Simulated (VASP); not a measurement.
A run of VASP 6.6.1 is set up as follows.

INCAR

```
ALGO = Normal
EDIFF = 1E-6
ENCUT = 520
GGA = PE
ISIF = 2
ISMEAR = 0
IVDW = 12
LASPH = T
LCHARG = F
LREAL = F
LWAVE = F
NBANDS = 28
NELM = 60
PREC = Accurate
SIGMA = 0.05
```

Contents of KPOINTS:

```
k-points
0
Gamma
  10 6 8
```

Contents of POSCAR:

```
SnO
1.0
    3.3385033525      0.0000000000      0.0000000000
    0.0000000000      6.0638389295      0.0000000000
    0.0000000000      0.0000000000      4.1461861386
Sn O
2 2
Direct
    0.0000000000      0.2345104856      0.5269946555
    0.5000000000      0.7654895144      0.0269946555
    0.0000000000      0.8836051479      0.7230063445
    0.5000000000      0.1163948521      0.2230063445
```

Potentials or basis: VASP PAW PBE potentials, release 64 (Sn_d, O).

Launch:

```sh
$ cat potpaw_PBE.64/Sn_d/POTCAR potpaw_PBE.64/O/POTCAR > POTCAR
$ mpirun -np 1 vasp_std > vasp.out
```

Question: Predict the largest force.

Answer: 1.423 eV/Å.

Question: Predict the pressure.

Answer: -6.7 GPa.

Question: Estimate the band gap on the k mesh.

Answer: 1.48 eV (least direct gap 1.94 eV).

Stress tensor (GPa, compression positive):
```
-4.83  0.00  0.00
 0.00 -9.12  0.00
 0.00  0.00 -6.13
```

Caveat: the cell stands under tension; spin-orbit coupling is left out, which moves the levels of the heavy elements; forces of over 1 eV/Å act on the atoms, so gaps and moduli don't describe the material at rest. A k mesh can miss the band edges.

Cost: the PBE+D3(BJ) single point behind this (4 atoms in its input) took 2.3 min (wall time) on one MPI rank of Intel Xeon Platinum 8559C (Emerald Rapids). The host was shared with other jobs.
